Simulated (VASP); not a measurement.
## Pt: single point with PBEsol

System: Pt, a slab with vacuum.

```
Pt
1.0
     2.77118    0.00000    0.00000
     0.00000    2.77118    0.00000
     0.00000    0.00000   31.68500
Pt
6
Direct
  0.25000 0.25000 0.34717
  0.75000 0.75000 0.40741
  0.25000 0.25000 0.46907
  0.75000 0.75000 0.53093
  0.25000 0.25000 0.59259
  0.75000 0.75000 0.65283
```

| Item | Value |
| --- | --- |
| Program | VASP 6.6.1 |
| Task | single point |
| Functional | PBEsol |
| Potentials or basis | VASP PAW PBE potentials, release 64 (Pt) |
| Cutoff | 520 eV |
| k mesh | 15 × 15 × 1 |
| Occupations | fermi-dirac, width 0.08 eV |
| Spin | no spin polarisation |
| Dipole correction | yes |
| Further INCAR settings | ALGO = Normal; EDIFF = 1e-06; NBANDS = 39 |

```
Largest force          : 0.014 eV/Å
Band gap on the k mesh : zero (bands 30 and 31 overlap by 1.34 eV)
```

Forces in eV/Å, atoms in the order of the input:
```
Pt   0.000  0.000  0.014
Pt   0.000  0.000  0.001
Pt   0.000  0.000  0.000
Pt   0.000  0.000  0.000
Pt   0.000  0.000 -0.001
Pt   0.000  0.000 -0.014
```

Levels at points of the mesh, in eV from the Fermi level:
| k point | band 26 | band 27 | band 28 | band 29 | band 30 | band 31 | band 32 | band 33 | band 34 | band 35 |
| --- | --- | --- | --- | --- | --- | --- | --- | --- | --- | --- |
| (0.00, 0.00, 0.00) | -1.18 | -1.12 | -0.87 | -0.40 | -0.18 | -0.18 | 0.04 | 0.11 | 0.35 | 0.35 |

Run time: 7.2 min on 1 thread of Intel(R) Xeon(R) 6975P-C (Granite Rapids), with other jobs on the host, peak memory 0.54 GiB.

Caveat: the PAW data sets were made with another functional, which shifts forces and pressure a little; spin-orbit coupling is left out, which moves the levels of the heavy elements.
